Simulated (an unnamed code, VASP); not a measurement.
Two plane-wave programs on WS2

```
CELL_PARAMETERS angstrom
3.15959 0.00000 0.00000
-1.57980 2.73629 0.00000
0.00000 0.00000 23.80376
ATOMIC_POSITIONS crystal
W 0.00000 0.00000 0.25525
W 0.66667 0.33333 0.53302
S 0.33333 0.66667 0.32146
S 0.33333 0.66667 0.18905
S 0.00000 0.00000 0.59922
S 0.00000 0.00000 0.46681
```

Alike in both runs: task single point; functional PBE; dispersion D3(BJ); k mesh 9 × 9 × 1; occupations gaussian, width 0.05 eV; no spin polarisation.

|  | VASP | unnamed code |
| --- | --- | --- |
| version | VASP 6.6.1 | unnamed code |
| potentials or method | VASP PAW PBE potentials, release 64 (W_sv, S), cutoff 400 eV | scalar-relativistic, plane waves, PAW |
| valence electrons in the cell | 52 | 52 |

The unnamed code gave:

```
gap on the k mesh at the Fermi level (eV) : 1.74
least direct gap on the mesh (eV)         : 1.90
rms of the force components (eV/Å)        : 0.028
```

Problem. Which values does VASP return?

Solution. gap on the k mesh at the Fermi level (eV): 1.75; least direct gap on the mesh (eV): 1.90; rms of the force components (eV/Å): 0.029.

Spin-orbit coupling is off throughout.

Run times:

|  | VASP | unnamed code |
| --- | --- | --- |
| wall time | not given | 18 s |
| run on | 1 core | 1 thread |
| processor | Intel Xeon Platinum 8559C (Emerald Rapids) | Arm Neoverse N1 |
| launch command | `mpirun -np 1 vasp_std > vasp.out` | `dft run input.yaml --threads 1 --pin off --max-ram 3072MiB --backend cpu --events-out ev --progress --plain --runs-dir out` |

Each run was timed once on a host shared with other jobs, which can slow it. A run may also have computed things that aren't shown. The unnamed code was a development build. These times show the scale of the cost.
